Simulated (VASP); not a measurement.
# AlN in VASP: notebook, part 2 of 2

VASP 6.6.1.

## (3) Single point, PBE

This run uses another cell than the first one.

Contents of INCAR:

```
SYSTEM = AlN
ALGO     = Normal         ! electronic algorithm
DIPOL    = 0.5 0.5 0.500
EDIFF    = 1E-6           ! SCF threshold, eV
ENCUT    = 520            ! plane-wave cutoff, eV
GGA      = PE             ! functional
GGA_COMPAT= .False.      
IDIPOL   = 3            
ISIF     = 2              ! what is computed and relaxed
ISMEAR   = 0              ! smearing method
LASPH    = .True.         ! aspherical terms in the spheres
LCHARG   = .True.         ! write CHGCAR
LDIPOL   = .True.       
LELF     = .True.         ! ELF
LREAL    = .False.        ! projectors in reciprocal space
LVACPOTAV= .True.       
LVHAR    = .True.       
LWAVE    = .False.        ! write WAVECAR
NBANDS   = 11             ! bands
NELM     = 120            ! most SCF steps
NELMDL   = -8           
PREC     = Accurate       ! precision mode
SIGMA    = 0.02           ! smearing width, eV
```

Contents of KPOINTS:

```
k-points
0
Gamma
  9 9 1
  0 0 0
```

Contents of POSCAR:

```
AlN
1.0
    3.0320000000      0.0000000000      0.0000000000
   -1.5160000000      2.6257890243      0.0000000000
    0.0000000000      0.0000000000     28.0000000000
Al N
1 1
Direct
    0.3333333333      0.6666666667      0.5025535714
    0.6666666667      0.3333333333      0.4974464286
```

Potentials or basis: VASP PAW PBE potentials, release 64 (Al, N).

The run is started by

```sh
$ cat potpaw_PBE.64/Al/POTCAR potpaw_PBE.64/N/POTCAR > POTCAR
$ mpirun -np 1 vasp_std > vasp.out
```

OUTCAR:

```text
SYSTEM = AlN
   EDIFF = 1E-6
   ENCUT = 520
   GGA = PE
   ISIF = 2
   ISMEAR = 0
   LASPH = .True.
   LREAL = .False.
   NELM = 120
   NELMDL = -8
   PREC = Accurate

 ion  position               nearest neighbor table
   1  0.333  0.667  0.503-   2 1.76   2 1.76   2 1.76
   2  0.667  0.333  0.497-   1 1.76   1 1.76   1 1.76

  LATTYP: Found a hexagonal cell.
 ALAT       =     3.0320000000
 C/A-ratio  =     9.2348284960

  Lattice vectors:

 A1 = (   3.0320000000,   0.0000000000,   0.0000000000)
 A2 = (  -1.5160000000,   2.6257890243,   0.0000000000)
 A3 = (   0.0000000000,   0.0000000000,  28.0000000000)

Analysis of symmetry for initial positions (statically):
=====================================================================
 Subroutine PRICEL returns:
 Original cell was already a primitive cell.

 Routine SETGRP: Setting up the symmetry group for a
 hexagonal supercell.

 Subroutine GETGRP returns: Found  6 space group operations
 (whereof  6 operations were pure point group operations)
 out of a pool of 24 trial point group operations.

The static configuration has the point symmetry C_3v.

Analysis of symmetry for dynamics (positions and initial velocities):
=====================================================================
 Subroutine PRICEL returns:
 Original cell was already a primitive cell.

 Routine SETGRP: Setting up the symmetry group for a
 hexagonal supercell.

 Subroutine GETGRP returns: Found  6 space group operations
 (whereof  6 operations were pure point group operations)
 out of a pool of 24 trial point group operations.

The dynamic configuration has the point symmetry C_3v.

 Subroutine INISYM returns: Found  6 space group operations
 (whereof  6 operations are pure point group operations),
 and found     1 'primitive' translations

----------------------------------------------------------------------------------------

                                     Primitive cell

  volume of cell :     222.9190

  direct lattice vectors                    reciprocal lattice vectors
     3.032000000  0.000000000  0.000000000     0.329815303  0.190418954  0.000000000
    -1.516000000  2.625789024  0.000000000     0.000000000  0.380837908  0.000000000
     0.000000000  0.000000000 28.000000000     0.000000000  0.000000000  0.035714286

  length of vectors
     3.032000000  3.032000000 28.000000000     0.380837908  0.380837908  0.035714286

  position of ions in fractional coordinates (direct lattice)
     0.333333333  0.666666667  0.502553571
     0.666666667  0.333333333  0.497446429

  ion indices of the primitive-cell ions
   primitive index   ion index
                 1           1
                 2           2

----------------------------------------------------------------------------------------

 KPOINTS: k-points

Automatic generation of k-mesh.
 Grid dimensions read from file:
 generate k-points for:    9    9    1

 Generating k-lattice:

  Cartesian coordinates                     Fractional coordinates (reciprocal lattice)
     0.036646145  0.021157662  0.000000000     0.111111111  0.000000000  0.000000000
     0.000000000  0.042315323  0.000000000     0.000000000  0.111111111  0.000000000
     0.000000000  0.000000000  0.035714286     0.000000000  0.000000000  1.000000000

[... 26 lines left out ...]
   number of dos      NEDOS =    301   number of ions     NIONS =      2
   total plane-waves  NPLWV = 120960
   dimension x,y,z NGX =    24 NGY =   24 NGZ =  210
   dimension x,y,z NGXF=    48 NGYF=   48 NGZF=  420
   ions per type =               1   1
   NGX,Y,Z   is equivalent  to a cutoff of  13.16, 13.16, 12.47 a.u.
   NGXF,Y,Z  is equivalent  to a cutoff of  26.32, 26.32, 24.94 a.u.
 SYSTEM =  AlN
   PREC   = accura    normal or accurate (medium, high low for compatibility)
   ISTART =      0    job   : 0-new  1-cont  2-samecut
   ICHARG =      2    charge: 1-file 2-atom 10-const
   ISPIN  =      1    spin polarized calculation?
   LNONCOLLINEAR =      F non collinear calculations
   LSORBIT =      F    spin-orbit coupling
   LASPH  =      T    aspherical Exc in radial PAW
   ENCUT  =  520.0 eV  38.22 Ry    6.18 a.u.   5.64  5.64 52.06*2*pi/ulx,y,z
   NELM   =    120;   NELMIN=  2; NELMDL= -8     # of ELM steps
   EDIFF  = 0.1E-05   stopping-criterion for ELM
   LREAL  =      F    real-space projection
   EDIFFG = 0.1E-04   stopping-criterion for IOM
   NSW    =      0    number of steps for IOM
   IBRION =     -1    ionic relax: 0-MD 1-quasi-New 2-CG
   NFREE  =      0    steps in history (QN), initial steepest desc. (CG)
   ISIF   =      2    stress and relaxation
   ISYM   =      2    0-nonsym 1-usesym 2-fastsym
   POTIM  = 0.5000    time-step for ionic-motion
   TEBEG  =    0.0;   TEEND  =   0.0 temperature during run
   PSTRESS=    0.0 pullay stress
   NELECT =       8.0000    total number of electrons
   NUPDOWN=      -1.0000    fix difference up-down
   EMIN   =  10.00;   EMAX   =-10.00  energy-range for DOS
   EFERMI =   0.00;   METHOD = LEGACY
   ISMEAR =     0;   SIGMA  =   0.02  broadening in eV -4-tet -1-fermi 0-gaus
   EFERMI_NEDOS =   21; number of points for ismear=-14 and -15
   IALGO  =     38    algorithm
   IMIX   =      4    mixing-type and parameters
     AMIX     =   0.40;   BMIX     =  1.00
     AMIX_MAG =   1.60;   BMIX_MAG =  1.00
  volume/ion in A,a.u.               =     111.46       752.17
  Fermi-wavevector in a.u.,A,eV,Ry     =   0.539994  1.020441  3.967374  0.291594
  Thomas-Fermi vector in A             =   1.566926
   LORBIT       =      0    0 simple, 1 ext, 2 COOP (PROOUT), +10 PAW based schemes
   GGA     = PE    functional components
   LHFCALC =     F    Hartree Fock is set to
   AEXX    =    0.0000 exact exchange contribution
   IVDW    =     0    specifies the selected vdW correction
   LEPSILON=     F    determine dielectric tensor
   LRPA    =     F    only Hartree local field effects (RPA)
 non-spin polarized calculation
 Gauss-broadening in eV      SIGMA  =   0.02
  energy-cutoff  :      520.00
  volume of cell :      222.92
 maximum number of plane-waves:      6043
 NGX is ok and might be reduce to    24
   NGX = 11   NGY = 11   NGZ =105

 number of electron       7.9999998 magnetization

 dipolmoment           0.000000      0.000000     -0.050124 electrons x Angstroem

 Free energy of the ion-electron system (eV)
  ---------------------------------------------------
  ext. energy  EPLUGINS =         0.00000000
  ---------------------------------------------------
  free energy    TOTEN  =       -13.70752696 eV

  energy without entropy =      -13.70752696  energy(sigma->0) =      -13.70752696

 E-fermi :  -4.2081     XC(G=0):  -1.5359

 val. band max:       -4.3226835043   @ k =   0.3333   0.3333   0.0000
 cond. band min:      -1.4181084651   @ k =   0.0000   0.0000   0.0000
 fundamental gap:      2.9045750392
 Fermi energy:        -4.2080785433

 k-point     1 :       0.0000    0.0000    0.0000
  band No.  band energies     occupation
      1     -18.2305      2.00000
      2      -6.7999      2.00000
      3      -4.8734      2.00000
      4      -4.8734      2.00000
      5      -1.4181      0.00000
      6       0.4743      0.00000
      7       0.8332      0.00000
      8       1.3583      0.00000
      9       1.6713      0.00000
     10       2.2917      0.00000
     11       2.4902      0.00000
[... 141 lines left out ...]
 k-point    12 :       0.3333    0.3333    0.0000
  band No.  band energies     occupation
      1     -16.4420      2.00000
      2      -8.0524      2.00000
      3      -8.0141      2.00000
      4      -4.3227      2.00000
      5       1.8099      0.00000
      6       3.6751      0.00000
      7       4.7090      0.00000
      8       5.8684      0.00000
      9       6.2439      0.00000
     10       7.6156      0.00000
     11       7.8537      0.00000

------------------------ aborting loop because EDIFF is reached ----------------------------------------

  FORCE on cell =-STRESS in cart. coord.  units (eV):
  Direction    XX          YY          ZZ          XY          YZ          ZX
  --------------------------------------------------------------------------------------
  -------------------------------------------------------------------------------------
  Total        3.4957777      3.4957777     -0.1130608      0.0000000     -0.0000000     -0.0000000
  in kB       25.1250729     25.1250729     -0.8125978      0.0000000     -0.0000000     -0.0000000
  external PRESSURE =      16.4791827 kB  Pullay stress =       0.0000000 kB

 VOLUME and BASIS-vectors are now :
 -----------------------------------------------------------------------------
  energy-cutoff  :      520.00
  volume of cell :      222.92
      direct lattice vectors                 reciprocal lattice vectors
     3.032000000  0.000000000  0.000000000     0.329815303  0.190418954  0.000000000
    -1.516000000  2.625789024  0.000000000     0.000000000  0.380837908  0.000000000
     0.000000000  0.000000000 28.000000000     0.000000000  0.000000000  0.035714286

 POSITION                                       TOTAL-FORCE (eV/Angst)
 -----------------------------------------------------------------------------------
     -0.00000      1.75053     14.07150         0.000000      0.000000     -0.715067
      1.51600      0.87526     13.92850        -0.000000      0.000000      0.715067
 -----------------------------------------------------------------------------------
    total drift:                               -0.000000      0.000000     -0.000127

  FREE ENERGIE OF THE ION-ELECTRON SYSTEM (eV)
  ---------------------------------------------------
  free  energy   TOTEN  =       -13.7075269565 eV

  energy  without entropy=      -13.7075269565  energy(sigma->0) =      -13.70752696

 vacuum level on the upper side and lower side of the slab         0.481         1.620
```

Run time: 71 s. Hardware: 1 thread of Intel Xeon 8481C, shared host; peak memory 0.33 GiB.

What came out:

- Free energy: -13.7075 eV
- Largest force: 0.715 eV/Å
- Band gap on the k mesh: 2.90 eV (least direct gap 3.46 eV)

Forces on the atoms (eV/Å):
```
Al   0.000  0.000 -0.715
N    0.000  0.000  0.715
```

The gap in the log of VASP goes by the Fermi energy; the results here count the filled bands.